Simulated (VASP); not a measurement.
A run of VASP 6.6.1 is set up as follows.

File INCAR:

```
PREC = Accurate
ENCUT = 400
EDIFF = 1E-6
ISMEAR = 0
SIGMA = 0.1
LREAL = F
LASPH = T
NELM = 120
ALGO = Normal
ISIF = 2
LWAVE = F
LCHARG = F
LDIPOL = T
IDIPOL = 3
DIPOL = 0.5 0.5 0.589
GGA = PE
IVDW = 12
NBANDS = 18
GGA_COMPAT = F
NELMDL = -8
```

File KPOINTS:

```
Automatic mesh
0
Gamma
  4 3 1
```

The input POSCAR:

```
SiH2Cl2
1.0
    5.6653313024      0.0000000000      0.0000000000
    0.0000000000      5.8038113753      0.0000000000
    0.0000000000      0.0000000000     26.9529561048
Cl Si H
2 1 2
Direct
    0.7504871253      0.7178213430      0.5873421888
    0.2497866278      1.3681450860      0.5927802569
    0.2500045120      0.9640976468      0.5753344571
    0.7499389361      1.2464208269      0.5608414373
    0.2503353962      0.9223483547      0.6300848530
```

Potentials or basis: VASP PAW PBE potentials, release 64 (Cl, Si, H).

The run is started by

```sh
$ cat potpaw_PBE.64/Cl/POTCAR potpaw_PBE.64/Si/POTCAR potpaw_PBE.64/H/POTCAR > POTCAR
$ mpirun -np 1 vasp_std > vasp.out
```

(1) Predict the gap between the frontier levels.

(2) Estimate the dispersion energy per atom.

(3) What does it give for the largest force?

## Answers

(1) zero (bands 10 and 11 overlap by 0.05 eV).

(2) -0.062 eV.

(3) 1.782 eV/Å.

Caveat: the k points lie up to 0.36 Å⁻¹ apart.

Timing: the PBE+D3(BJ) single point behind this (5 atoms in its input) took 3 min (wall time) on one MPI rank of Intel Xeon (Emerald Rapids). The host was shared with other jobs, which can slow a run.
